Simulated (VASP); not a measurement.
# Ta2N (P-3m1) in VASP: settings compared

Ta2N is run at these levels: r2SCAN, PBE0, PBEsol-based global hybrid with 25 % exact exchange; tasks: single point.

All numbers are computed with VASP 6.6.1; they aren't measurements. Logs are shortened: lines on timing, memory, paths and dates and some standing lists are left out, and cuts for length are marked.

## 1. The cell of the first run

Symmetry: P-3m1, No. 164, trigonal system. Conventional cell: a = 3.113 Å, b = 3.113 Å, c = 4.870 Å, α = 90.00°, β = 90.00°, γ = 120.00°. Ta (site symmetry 3m) has 3 N at 2.18 Å and 12 Ta at 2.99 to 3.11 Å within 3.2 Å. Within 2.9 Å of N (site symmetry -3m) lie 6 Ta at 2.18 Å.

## 2. Single point, r2SCAN, non-collinear spin, zero start, spin-orbit coupling

Input file POSCAR:

```
Ta2N
1.0
    3.1128615060      0.0000000000      0.0000000000
   -1.5564307530      2.6958171426      0.0000000000
    0.0000000000      0.0000000000      4.8698410000
Ta N
2 1
Direct
    0.3333333333      0.6666666667      0.2547110000
    0.6666666667      0.3333333333      0.7452890000
    0.0000000000      0.0000000000      0.0000000000
```

Input file INCAR.step1:

```
SYSTEM = Ta2N
PREC     = Accurate       ! precision mode
ENCUT    = 770            ! plane-wave cutoff, eV
ISMEAR   = -1             ! smearing method
SIGMA    = 0.1            ! smearing width, eV
LREAL    = .False.        ! projectors in reciprocal space
LASPH    = .True.         ! aspherical terms in the spheres
NELM     = 200            ! most SCF steps
LNONCOLLINEAR= .True.         ! non-collinear magnetism
MAGMOM   = 0 0 0 0 0 0 0 0 0 ! initial moments
LSORBIT  = .True.         ! spin-orbit coupling
GGA_COMPAT= .False.      
LMAXMIX  = 4              ! l up to which the mixer works
NBANDS   = 44             ! bands
GGA      = PE             ! functional
ALGO     = Normal         ! electronic algorithm
EDIFF    = 1E-5           ! SCF threshold, eV
LWAVE    = .True.         ! write WAVECAR
LCHARG   = .False.        ! write CHGCAR
```

Input file INCAR.step2:

```
SYSTEM = Ta2N
PREC     = Accurate       ! precision mode
ENCUT    = 770            ! plane-wave cutoff, eV
EDIFF    = 1E-6           ! SCF threshold, eV
ISMEAR   = -1             ! smearing method
SIGMA    = 0.1            ! smearing width, eV
LREAL    = .False.        ! projectors in reciprocal space
LASPH    = .True.         ! aspherical terms in the spheres
NELM     = 200            ! most SCF steps
ALGO     = Normal         ! electronic algorithm
ISIF     = 2              ! what is computed and relaxed
LWAVE    = .False.        ! write WAVECAR
LCHARG   = .False.        ! write CHGCAR
LNONCOLLINEAR= .True.         ! non-collinear magnetism
MAGMOM   = 0 0 0 0 0 0 0 0 0 ! initial moments
LORBIT   = 11             ! projections on sites
LSORBIT  = .True.         ! spin-orbit coupling
GGA_COMPAT= .False.      
LORBMOM  = .True.       
LMAXMIX  = 4              ! l up to which the mixer works
METAGGA  = R2SCAN         ! meta-GGA
LMIXTAU  = .True.       
NBANDS   = 44             ! bands
ISTART   = 1
```

Input file KPOINTS:

```
Automatic mesh
0
Gamma
  5 5 3
  0 0 0
```

Potentials or basis: VASP PAW PBE potentials, release 64 (Ta_sv_GW, N).

Command:

```
$ cat potpaw_PBE.64/Ta_sv_GW/POTCAR potpaw_PBE.64/N/POTCAR > POTCAR
$ cp INCAR.step1 INCAR
$ mpirun -np 1 vasp_ncl > vasp.out
$ cp INCAR.step2 INCAR
$ mpirun -np 1 vasp_ncl > vasp.out
```

OUTCAR:

```text
SYSTEM = Ta2N
   PREC = Accurate
   ENCUT = 770
   EDIFF = 1E-6
   ISMEAR = -1
   LREAL = .False.
   LASPH = .True.
   NELM = 200
   ISIF = 2
   LNONCOLLINEAR = .True.
   LORBIT = 11
   LSORBIT = .True.
   METAGGA = R2SCAN
   ISTART = 1

 ion  position               nearest neighbor table
   1  0.333  0.667  0.255-   3 2.18   3 2.18   3 2.18   2 2.99   2 2.99   2 2.99   2 3.06   2 3.06
                             2 3.06
   2  0.667  0.333  0.745-   3 2.18   3 2.18   3 2.18   1 2.99   1 2.99   1 2.99   1 3.06   1 3.06
                             1 3.06
   3  0.000  0.000  0.000-   1 2.18   2 2.18   1 2.18   2 2.18   2 2.18   1 2.18

  LATTYP: Found a hexagonal cell.
 ALAT       =     3.1128615060
 C/A-ratio  =     1.5644258476

  Lattice vectors:

 A1 = (   3.1128615060,   0.0000000000,   0.0000000000)
 A2 = (  -1.5564307530,   2.6958171426,   0.0000000000)
 A3 = (   0.0000000000,   0.0000000000,   4.8698410000)

Analysis of symmetry for initial positions (statically):
=====================================================================
 Subroutine PRICEL returns:
 Original cell was already a primitive cell.

 Routine SETGRP: Setting up the symmetry group for a
 hexagonal supercell.

 Subroutine GETGRP returns: Found 12 space group operations
 (whereof 12 operations were pure point group operations)
 out of a pool of 24 trial point group operations.

The static configuration has the point symmetry D_3d.

Analysis of symmetry for dynamics (positions and initial velocities):
=====================================================================
 Subroutine PRICEL returns:
 Original cell was already a primitive cell.

 Routine SETGRP: Setting up the symmetry group for a
 hexagonal supercell.

 Subroutine GETGRP returns: Found 12 space group operations
 (whereof 12 operations were pure point group operations)
 out of a pool of 24 trial point group operations.

The dynamic configuration has the point symmetry D_3d.

Analysis of structural, dynamic, and magnetic symmetry:
=====================================================================
 Subroutine PRICEL returns:
 Original cell was already a primitive cell.

 Routine SETGRP: Setting up the symmetry group for a
 hexagonal supercell.

 Subroutine GETGRP returns: Found 12 space group operations
 (whereof 12 operations were pure point group operations)
 out of a pool of 24 trial point group operations.

The overall configuration has the point symmetry D_3d.

 Subroutine INISYM returns: Found 12 space group operations
 (whereof 12 operations are pure point group operations),
 and found     1 'primitive' translations

----------------------------------------------------------------------------------------

                                     Primitive cell

  volume of cell :      40.8663

  direct lattice vectors                    reciprocal lattice vectors
     3.112861506  0.000000000  0.000000000     0.321247829  0.185472520  0.000000000
    -1.556430753  2.695817143  0.000000000     0.000000000  0.370945041  0.000000000
     0.000000000  0.000000000  4.869841000     0.000000000  0.000000000  0.205345513

  length of vectors
     3.112861506  3.112861506  4.869841000     0.370945041  0.370945041  0.205345513

  position of ions in fractional coordinates (direct lattice)
     0.333333333  0.666666667  0.254711000
     0.666666667  0.333333333  0.745289000
     0.000000000  0.000000000  0.000000000

  ion indices of the primitive-cell ions
   primitive index   ion index
                 1           1
                 2           2
                 3           3

----------------------------------------------------------------------------------------

[... 99 lines left out ...]

 Free energy of the ion-electron system (eV)
  ---------------------------------------------------
  ext. energy  EPLUGINS =         0.00000000
  ---------------------------------------------------
  free energy    TOTEN  =      -116.76600354 eV

  energy without entropy =     -116.71411868  energy(sigma->0) =     -116.74006111

 E-fermi :  11.8531     XC(G=0): -14.2357

 val. band max:       11.8300570538   @ k =   0.2000  -0.0000   0.0000
 cond. band min:      11.9332645377   @ k =   0.0000   0.0000   0.0000
 fundamental gap:      0.1032074838
 Fermi energy:        11.8531262243

 k-point     1 :       0.0000    0.0000    0.0000
  band No.  band energies     occupation
      1     -58.8731      1.00000
      2     -58.8731      1.00000
      3     -58.7911      1.00000
      4     -58.7911      1.00000
      5     -30.1750      1.00000
      6     -30.1750      1.00000
[... 541 lines left out ...]
     42      16.9519      0.00000
     43      17.6966      0.00000
 [bands above 43 left out]

------------------------ aborting loop because EDIFF is reached ----------------------------------------

  FORCE on cell =-STRESS in cart. coord.  units (eV):
  Direction    XX          YY          ZZ          XY          YZ          ZX
  --------------------------------------------------------------------------------------
  -------------------------------------------------------------------------------------
  Total       -1.6570312     -1.6570312     -0.5859542      0.0000000     -0.0000000      0.0000000
  in kB      -64.9645216    -64.9645216    -22.9725529      0.0000000     -0.0000000      0.0000000
  external PRESSURE =     -50.9671987 kB  Pullay stress =       0.0000000 kB

 VOLUME and BASIS-vectors are now :
 -----------------------------------------------------------------------------
  energy-cutoff  :      770.00
  volume of cell :       40.87
      direct lattice vectors                 reciprocal lattice vectors
     3.112861506  0.000000000  0.000000000     0.321247829  0.185472520  0.000000000
    -1.556430753  2.695817143  0.000000000     0.000000000  0.370945041  0.000000000
     0.000000000  0.000000000  4.869841000     0.000000000  0.000000000  0.205345513

 POSITION                                       TOTAL-FORCE (eV/Angst)
 -----------------------------------------------------------------------------------
     -0.00000      1.79721      1.24040        -0.000000     -0.000000     -0.379120
      1.55643      0.89861      3.62944         0.000000      0.000000      0.379120
      0.00000      0.00000      0.00000        -0.000000      0.000000      0.000000
 -----------------------------------------------------------------------------------
    total drift:                                0.000000     -0.000000      0.000000

  FREE ENERGIE OF THE ION-ELECTRON SYSTEM (eV)
  ---------------------------------------------------
  free  energy   TOTEN  =      -116.7660035432 eV

  energy  without entropy=     -116.7141186799  energy(sigma->0) =     -116.74006111

 orbital moment (x)

 # of ion     p       d       f       tot
 ------------------------------------------------
  1         0.000  -0.000   0.000  -0.000
  2        -0.000  -0.000   0.000  -0.000
  3         0.000   0.000   0.000   0.000
 ------------------------------------------------
            0.000  -0.000   0.000  -0.000

 orbital moment (y)

 # of ion     p       d       f       tot
 ------------------------------------------------
  1         0.000  -0.000  -0.000  -0.000
  2         0.000   0.000  -0.000   0.000
  3         0.000   0.000   0.000   0.000
 ------------------------------------------------
            0.000  -0.000  -0.000  -0.000

 orbital moment (z)

 # of ion     p       d       f       tot
 ------------------------------------------------
  1         0.000  -0.000   0.000  -0.000
  2         0.000  -0.000   0.000  -0.000
  3         0.000   0.000   0.000   0.000
 ------------------------------------------------
            0.000  -0.000   0.000  -0.000

 Spin-Orbit-Coupling matrix elements

 Ion:    1  E_soc:     -2.7266125
 l=   1
     0.0000000    -0.4330638    -0.4327480
    -0.4330638     0.0000000    -0.4330638
    -0.4327480    -0.4330638     0.0000000
 l=   2
     0.0000000    -0.0038935     0.0000000    -0.0038935    -0.0169339
    -0.0038935     0.0000000    -0.0139455    -0.0041051    -0.0038935
     0.0000000    -0.0139455     0.0000000    -0.0139455     0.0000000
    -0.0038935    -0.0041051    -0.0139455     0.0000000    -0.0038935
    -0.0169339    -0.0038935     0.0000000    -0.0038935     0.0000000
 l=   3
     0.0000000     0.0000001     0.0000000     0.0000000     0.0000000     0.0000001     0.0000192
     0.0000001     0.0000000     0.0000069     0.0000000     0.0000069     0.0000027     0.0000031
     0.0000000     0.0000069     0.0000000     0.0000075     0.0000025     0.0000069     0.0000000
     0.0000000     0.0000000     0.0000075     0.0000000     0.0000075     0.0000000     0.0000000
[... 29 lines left out ...]
 l=   2
     0.0000000     0.0000000     0.0000000     0.0000000     0.0000000
     0.0000000     0.0000000     0.0000000     0.0000000     0.0000000
     0.0000000     0.0000000     0.0000000     0.0000000     0.0000000
     0.0000000     0.0000000     0.0000000     0.0000000     0.0000000
     0.0000000     0.0000000     0.0000000     0.0000000     0.0000000
 l=   3
     0.0000000     0.0000000     0.0000000     0.0000000     0.0000000     0.0000000     0.0000000
     0.0000000     0.0000000     0.0000000     0.0000000     0.0000000     0.0000000     0.0000000
     0.0000000     0.0000000     0.0000000     0.0000000     0.0000000     0.0000000     0.0000000
     0.0000000     0.0000000     0.0000000     0.0000000     0.0000000     0.0000000     0.0000000
     0.0000000     0.0000000     0.0000000     0.0000000     0.0000000     0.0000000     0.0000000
     0.0000000     0.0000000     0.0000000     0.0000000     0.0000000     0.0000000     0.0000000
     0.0000000     0.0000000     0.0000000     0.0000000     0.0000000     0.0000000     0.0000000

 total charge

# of ion       s       p       d       f       tot
--------------------------------------------------
    1        2.704   6.048   2.268   0.069  11.088
    2        2.704   6.048   2.268   0.069  11.088
    3        1.250   2.516   0.000   0.000   3.766
--------------------------------------------------
tot          6.658  14.613   4.535   0.137  25.942

 magnetization (x)

# of ion       s       p       d       f       tot
--------------------------------------------------
    1        0.000  -0.000  -0.000   0.000  -0.000
    2        0.000  -0.000  -0.000   0.000  -0.000
    3        0.000   0.000   0.000   0.000   0.000
--------------------------------------------------
tot          0.000  -0.000  -0.000   0.000  -0.000

 magnetization (y)

# of ion       s       p       d       f       tot
--------------------------------------------------
    1        0.000  -0.000   0.000   0.000   0.000
    2        0.000  -0.000   0.000   0.000   0.000
    3        0.000   0.000   0.000   0.000   0.000
--------------------------------------------------
tot          0.000  -0.000   0.000   0.000   0.000

 magnetization (z)

# of ion       s       p       d       f       tot
--------------------------------------------------
    1        0.000   0.000   0.000   0.000   0.000
    2        0.000   0.000   0.000   0.000   0.000
    3        0.000   0.000   0.000   0.000   0.000
--------------------------------------------------
tot          0.000   0.000   0.000   0.000   0.000
```

It took 6.2 min on 1 thread of Intel Xeon Platinum 8375C at 2.90GHz (Ice Lake), shared host; peak memory 0.46 GiB.

What came out:

* Free energy: -116.7660 eV
* Pressure: -5.1 GPa
* Largest force: 0.379 eV/Å
* Net moment: 0.00 μB per cell
* Valence electrons inside the program's atomic spheres: Ta 11.09; N 3.77

Forces on the atoms (eV/Å):
```
Ta   0.000  0.000 -0.379
Ta   0.000  0.000  0.379
N    0.000  0.000  0.000
```

Moments on the atoms (μB; x, y, z):
```
Ta  0.00 0.00 0.00
Ta  0.00 0.00 0.00
N   0.00 0.00 0.00
```

Caveat: the k points lie up to 0.47 Å⁻¹ apart; the PAW data sets were made with another functional, which shifts forces and pressure a little.

(Continued in part 2 of 2.)
